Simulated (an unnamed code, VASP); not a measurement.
**LuNb2Br3: VASP beside the unnamed code**

```
CELL_PARAMETERS angstrom
6.32305 0.00000 0.00000
-3.16153 5.47592 0.00000
0.00000 0.00000 4.80307
ATOMIC_POSITIONS crystal
Lu 0.00000 0.00000 0.00000
Nb 0.66667 0.33333 0.00000
Nb 0.33333 0.66667 0.00000
Br 0.50000 0.50000 0.50000
Br 0.50000 0.00000 0.50000
Br 0.00000 0.50000 0.50000
```

Change from the starting cell: species swapped into the LaNi2Rh3 type (P6/mmm, No. 191).

Alike in both runs: task relaxation of cell and atoms; functional PBE; k mesh 3 × 3 × 4; occupations gaussian, width 0.1 eV; no spin polarisation.

|  | VASP | unnamed code |
| --- | --- | --- |
| version | VASP 6.6.1 | unnamed code |
| potentials or method | VASP PAW PBE potentials, release 64 (Lu, Nb_sv, Br) | scalar-relativistic, plane waves, PAW |
| plane-wave cutoff (eV) | 600 | 420 |
| valence electrons in the cell | 72 | 72 |

```csv
,VASP,unnamed code,unnamed code less VASP
"gap on the k mesh at the Fermi level, each at its own relaxed structure (eV)",none,none,-
relaxed volume (Å³/atom),23.26,23.19,-0.067
relaxed length of the cell vector where the two differ most in proportion (Å),6.106,6.097,-0.0092
```

A gap of «none» marks a metal or a gap that the smearing closes.

The k mesh is coarse, so the values compare programs but aren't converged. Neither program's run includes spin-orbit coupling. Noted on VASP's run: the volume moved by over 15 %.

How long it took:

- unnamed code: 32 s of wall time on 1 thread of an Arm Neoverse V1, started by `dft run input.yaml --threads 1 --pin off --max-ram 2048MiB --backend cpu --events-out ev --progress --plain --runs-dir out`.

Each time is that of a single run on a shared host, so it is rough. The unnamed code's time covers its whole relaxation, of 5 steps. The unnamed code was a development build.
